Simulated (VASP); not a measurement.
# MoSe2 in VASP: notebook, part 2 of 2

VASP 6.6.1. The steps go on from the part before.

**3. Single point, PBE**

This run uses another cell than the first one.

The input, INCAR:

```
PREC = Accurate ; ENCUT = 400
EDIFF = 1E-6 ; ISMEAR = 0
SIGMA = 0.02 ; LREAL = F
LASPH = T ; NELM = 120
ALGO = Normal ; ISIF = 2
LWAVE = F ; LCHARG = F
LDIPOL = T ; IDIPOL = 3
DIPOL = 0.5 0.5 0.438 ; GGA = PE
NBANDS = 20 ; GGA_COMPAT = F
NELMDL = -8
```

The input, KPOINTS:

```
Automatic mesh
0
Gamma
  12 12 1
```

The input, POSCAR:

```
MoSe2
1.0
    3.3529002688     -0.0000000003      0.0000000000
   -1.6764501342      2.9036968093      0.0000000000
    0.0000000000      0.0000000000     30.4752706139
Se Mo
2 1
Direct
    0.3333333333      0.6666666667      0.3832715204
    0.3333333333      0.6666666667      0.4920372159
    0.6666666667      0.3333333333      0.4376543682
```

Potentials or basis: VASP PAW PBE potentials, release 64 (Se, Mo_sv).

Launch:

```
cat potpaw_PBE.64/Se/POTCAR potpaw_PBE.64/Mo_sv/POTCAR > POTCAR
mpirun -np 1 vasp_std > vasp.out
```

It took 1.9 min on 1 thread of Intel Xeon 8481C, shared host; peak memory 0.35 GiB.

Results (log left out):

| Quantity | Value |
| --- | --- |
| Free energy | -19.9804 eV |
| Largest force | 0.040 eV/Å |
| Band gap on the k mesh | 1.35 eV |

Forces in eV/Å, atoms in the order of the input:
```
Se   0.000  0.000 -0.040
Se   0.000  0.000  0.040
Mo   0.000  0.000  0.000
```

Levels at points of the mesh, in eV from the valence-band top:
```tsv
k point	band 11	band 12	band 13	band 14	band 15	band 16
(0.00, 0.00, 0.00)	-1.21	-1.21	-0.13	2.76	2.76	3.02
(0.50, 0.00, 0.00)	-1.76	-0.74	-0.65	1.79	2.22	3.50
```

**4. Single point, PBE**

This run uses another cell than the first one.

The input, INCAR:

```
ALGO = Normal
DIPOL = 0.5 0.5 0.500
EDIFF = 1E-6
ENCUT = 400
GGA = PE
GGA_COMPAT = F
IDIPOL = 3
ISIF = 2
ISMEAR = 0
LASPH = T
LCHARG = F
LDIPOL = T
LREAL = F
LWAVE = F
NBANDS = 20
NELM = 120
NELMDL = -8
PREC = Accurate
SIGMA = 0.02
```

The input, KPOINTS:

```
k-points
0
Gamma
  12 12 1
```

The input, POSCAR:

```
MoSe2
1.0
    3.3529002690      0.0000000000      0.0000000000
   -1.6764501340      2.9036968090      0.0000000000
    0.0000000000      0.0000000000     26.6293280080
Se Mo
2 1
Direct
    0.3333333333      0.6666666667      0.4377629056
    0.3333333333      0.6666666667      0.5622370944
    0.6666666667      0.3333333333      0.5000000000
```

Launch:

```
cat potpaw_PBE.64/Se/POTCAR potpaw_PBE.64/Mo_sv/POTCAR > POTCAR
mpirun -np 1 vasp_std > vasp.out
```

It took 1.9 min on 1 thread of Intel Xeon 8481C, shared host; peak memory 0.32 GiB.

The run converged. Its results:

* Free energy: -19.9802 eV
* Largest force: 0.040 eV/Å
* Band gap on the k mesh: 1.35 eV

Forces on the atoms (eV/Å):
```
Se   0.000  0.000 -0.040
Se   0.000  0.000  0.040
Mo   0.000  0.000  0.000
```

Levels at points of the mesh, in eV from the valence-band top:
```
           k point  band 9  band 10  band 11  band 12  band 13  band 14  band 15  band 16  band 17  band 18
(0.00, 0.00, 0.00)   -2.17    -1.68    -1.21    -1.21    -0.13     2.76     2.76     3.02     3.02     4.67
(0.50, 0.00, 0.00)   -3.74    -2.75    -1.76    -0.74    -0.65     1.79     2.22     3.50     3.97     5.42
```

**5. Single point, r2SCAN**

This run uses another cell than the first one.

The input, POSCAR:

```
MoSe2
1.0
    3.3197032370      0.0000000000      0.0000000000
   -1.6598516180      2.8749473360      0.0000000000
    0.0000000000      0.0000000000     26.6752706100
Se Mo
2 1
Direct
    0.3333333333      0.6666666667      0.4374395230
    0.3333333333      0.6666666667      0.5625604770
    0.6666666667      0.3333333333      0.5000000000
```

The input, INCAR.step1:

```
SYSTEM = MoSe2
ALGO = Normal
DIPOL = 0.5 0.5 0.500
EDIFF = 1E-5
ENCUT = 440
GGA = PE
GGA_COMPAT = .FALSE.
IDIPOL = 3
ISMEAR = 0
LASPH = .TRUE.
LCHARG = .FALSE.
LDIPOL = .TRUE.
LREAL = .FALSE.
LWAVE = .TRUE.
NBANDS = 20
NELM = 120
NELMDL = -8
PREC = Accurate
SIGMA = 0.02
```

The input, INCAR.step2:

```
SYSTEM = MoSe2
ALGO = Normal
DIPOL = 0.5 0.5 0.500
EDIFF = 1E-6
ENCUT = 440
GGA_COMPAT = .FALSE.
IDIPOL = 3
ISIF = 2
ISMEAR = 0
ISTART = 1
LASPH = .TRUE.
LCHARG = .TRUE.
LDIPOL = .TRUE.
LELF = .TRUE.
LMIXTAU = .TRUE.
LREAL = .FALSE.
LVACPOTAV = .TRUE.
LVHAR = .TRUE.
LWAVE = .FALSE.
METAGGA = R2SCAN
NBANDS = 20
NELM = 120
PREC = Accurate
SIGMA = 0.02
```

The input, KPOINTS:

```
k-points
0
G
  12 12 1
  0 0 0
```

Potentials or basis: VASP PAW PBE potentials, release 64 (Se, Mo_sv).

Launch:

```
cat potpaw_PBE.64/Se/POTCAR potpaw_PBE.64/Mo_sv/POTCAR > POTCAR
cp INCAR.step1 INCAR
mpirun -np 1 vasp_std > vasp.out
cp INCAR.step2 INCAR
mpirun -np 1 vasp_std > vasp.out
```

OUTCAR:

```text
SYSTEM = MoSe2
   EDIFF = 1E-6
   ENCUT = 440
   ISIF = 2
   ISMEAR = 0
   ISTART = 1
   LASPH = .TRUE.
   LREAL = .FALSE.
   METAGGA = R2SCAN
   NELM = 120
   PREC = Accurate

 ion  position               nearest neighbor table
   1  0.333  0.667  0.437-   3 2.54   3 2.54   3 2.54
   2  0.333  0.667  0.563-   3 2.54   3 2.54   3 2.54
   3  0.667  0.333  0.500-   1 2.54   2 2.54   1 2.54   2 2.54   1 2.54   2 2.54

  LATTYP: Found a hexagonal cell.
 ALAT       =     3.3197032370
 C/A-ratio  =     8.0354383225

[... 628 lines left out ...]
  Direction    XX          YY          ZZ          XY          YZ          ZX
  --------------------------------------------------------------------------------------
  -------------------------------------------------------------------------------------
  Total       -0.2752369     -0.2752369     -0.8169330     -0.0000000      0.0000000      0.0000000
  in kB       -1.7321252     -1.7321252     -5.1411354     -0.0000000      0.0000000      0.0000000
  external PRESSURE =      -2.8684619 kB  Pullay stress =       0.0000000 kB

 VOLUME and BASIS-vectors are now :
 -----------------------------------------------------------------------------
  energy-cutoff  :      440.00
  volume of cell :      254.59
      direct lattice vectors                 reciprocal lattice vectors
     3.319703237  0.000000000  0.000000000     0.301231745  0.173916229  0.000000000
    -1.659851618  2.874947336  0.000000000     0.000000000  0.347832459  0.000000000
     0.000000000  0.000000000 26.675270610     0.000000000  0.000000000  0.037487905

 POSITION                                       TOTAL-FORCE (eV/Angst)
 -----------------------------------------------------------------------------------
      0.00000      1.91663     11.66882        -0.000000      0.000000      0.230656
      0.00000      1.91663     15.00645        -0.000000      0.000000     -0.230656
      1.65985      0.95832     13.33764         0.000000     -0.000000      0.000000
 -----------------------------------------------------------------------------------
    total drift:                               -0.000000      0.000000      0.000000

  FREE ENERGIE OF THE ION-ELECTRON SYSTEM (eV)
  ---------------------------------------------------
  free  energy   TOTEN  =       -56.8991179629 eV

  energy  without entropy=      -56.8991179629  energy(sigma->0) =      -56.89911796

 vacuum level on the upper side and lower side of the slab         2.718         2.718
```

OSZICAR.step1:

```text
N       E                     dE             d eps       ncg     rms          rms(c)
DAV:   1     0.126745682155E+03    0.12675E+03   -0.11939E+04  1064   0.852E+02
DAV:   2    -0.107573644109E+02   -0.13750E+03   -0.13455E+03  1064   0.191E+02
DAV:   3    -0.209175680631E+02   -0.10160E+02   -0.10104E+02  1044   0.466E+01
[... 15 lines left out ...]
DAV:  19    -0.199884001305E+02   -0.80148E-04   -0.73634E-06   720   0.883E-03    0.373E-03
DAV:  20    -0.199884557447E+02   -0.55614E-04   -0.25875E-06   728   0.683E-03    0.339E-03
DAV:  21    -0.199884752866E+02   -0.19542E-04   -0.15802E-06   724   0.424E-03    0.140E-03
DAV:  22    -0.199884938834E+02   -0.18597E-04   -0.78363E-07   624   0.301E-03    0.936E-04
DAV:  23    -0.199884991105E+02   -0.52271E-05   -0.17692E-07   536   0.112E-03
   1 F= -.19988499E+02 E0= -.19988499E+02  d E =-.423168E-41
```

Run time: 5.4 min. Hardware: 1 thread of Intel Xeon 8481C, shared host; peak memory 0.4 GiB.

Results:

* Free energy: -56.8991 eV
* Largest force: 0.231 eV/Å
* Band gap on the k mesh: 1.54 eV
* Ionisation potential of the upper face: 5.54 eV

Forces in eV/Å, atoms in the order of the input:
```
Se   0.000  0.000  0.231
Se   0.000  0.000 -0.231
Mo   0.000  0.000  0.000
```

Caveat: the PAW data sets were made with another functional, which shifts forces and pressure a little.

**6. The runs side by side**

```tsv
level	potentials or basis	cell	cutoff (eV)	gap on the mesh (eV)	largest force (eV/Å)
LDA	VASP PAW LDA potentials, release 64 (Se, Mo_sv)	a = 3.244, b = 3.244, c = 26.623 Å, angles 90.0, 90.0, 120.0°, 3 atoms, atomic positions A	400	1.64	0.08
PBE	VASP PAW PBE potentials, release 64 (Se, Mo_sv)	a = 3.353, b = 3.353, c = 30.475 Å, angles 90.0, 90.0, 120.0°, 3 atoms, atomic positions B	400	1.35	0.04
PBE	VASP PAW PBE potentials, release 64 (Se, Mo_sv)	a = 3.353, b = 3.353, c = 26.629 Å, angles 90.0, 90.0, 120.0°, 3 atoms, atomic positions B	400	1.35	0.04
r2SCAN	VASP PAW PBE potentials, release 64 (Se, Mo_sv)	a = 3.320, b = 3.320, c = 26.675 Å, angles 90.0, 90.0, 120.0°, 3 atoms, atomic positions C	440	1.54	0.23
```

Alike in all rows: task single point; no spin polarisation; k mesh 12 × 12 × 1; smearing gaussian 0.02 eV.

Caveats: the PAW data sets were made with another functional, which shifts forces and pressure a little (at least some runs).

Total energies depend on the potentials used, so only differences within one code and one set of settings carry meaning.
